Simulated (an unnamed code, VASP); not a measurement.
# One calculation of Te, two programs

The input INCAR:

```
SYSTEM = Te
PREC = Accurate
ENCUT = 500
EDIFF = 1E-6
ISMEAR = 0
SIGMA = 0.15
LREAL = .False.
LASPH = .True.
NELM = 120
ALGO = Normal
ISIF = 2
LWAVE = .False.
LCHARG = .False.
GGA = PE
NBANDS = 9
GGA_COMPAT = .False.
```

KPOINTS

```
regular mesh
0
Gamma
  15 15 15
  0 0 0
```

The input POSCAR:

```
Te
1.0
    2.2322750391      1.3134001201      1.8990336195
   -2.3174764381      1.3134001201      2.0052703165
   -0.0426006995     -2.6268002401      1.9521519680
Te
1
Direct
    0.5000000000      0.5000000000      0.5000000000
```

Input for the unnamed code:

```yaml
crystal:
  lattice:
    - [2.2322750391, 1.3134001201, 1.8990336195]
    - [-2.3174764381, 1.3134001201, 2.0052703165]
    - [-0.0426006995, -2.6268002401, 1.952151968]
  atoms:
    - { symbol: Te, position: [0.5, 0.5, 0.5] }
basis:
  ecutwfc: 420
kpoints:
  mp_grid: { grid: [15, 15, 15] }
hamiltonian:
  xc: pbe
scf:
  occupations: { method: gaussian, width: 0.15 }
output:
  forces: true
  stress: true
  eigenvalues: true
```

Change from the starting cell: engineering shear strain xz -0.0467, normal strain along z +0.0700.

Alike in both runs: task single point; functional PBE; k mesh 15 × 15 × 15; occupations gaussian, width 0.15 eV; no spin polarisation.

```csv
,VASP,unnamed code
version,VASP 6.6.1,unnamed code
potentials or method,"VASP PAW PBE potentials, release 64 (Te)","scalar-relativistic, plane waves, PAW"
plane-wave cutoff (eV),500,420
valence electrons in the cell,6,16
```

VASP gave:

| Quantity | Value |
| --- | --- |
| gap on the k mesh at the Fermi level (eV) | none |
| pressure (GPa) | -2.9 |
| traceless stress, the component that is largest in VASP (GPa) | 0.91 |

Question: Estimate the unnamed code's values.

Answer: gap on the k mesh at the Fermi level (eV): none; pressure (GPa): -2.8; traceless stress, the component that is largest in VASP (GPa): 0.92.

A gap of «none» marks a metal or a gap that the smearing closes. The functional is the same, so the differences come from potentials, cutoffs and numerics. VASP's potentials hold 6 valence electrons a cell and the unnamed code's 16, so a difference there can come from the potentials and not from the codes.

Neither program's run includes spin-orbit coupling.

Run times:

- unnamed code: 30 s of wall time on 1 thread of an Arm Neoverse V2, started by `dft run input.yaml --threads 1 --pin off --max-ram 2048MiB --backend cpu --events-out ev --progress --plain --runs-dir out`.

Each run was timed once on a shared host, so it is rough. A time includes anything else that the run computed. The unnamed code was a development build.
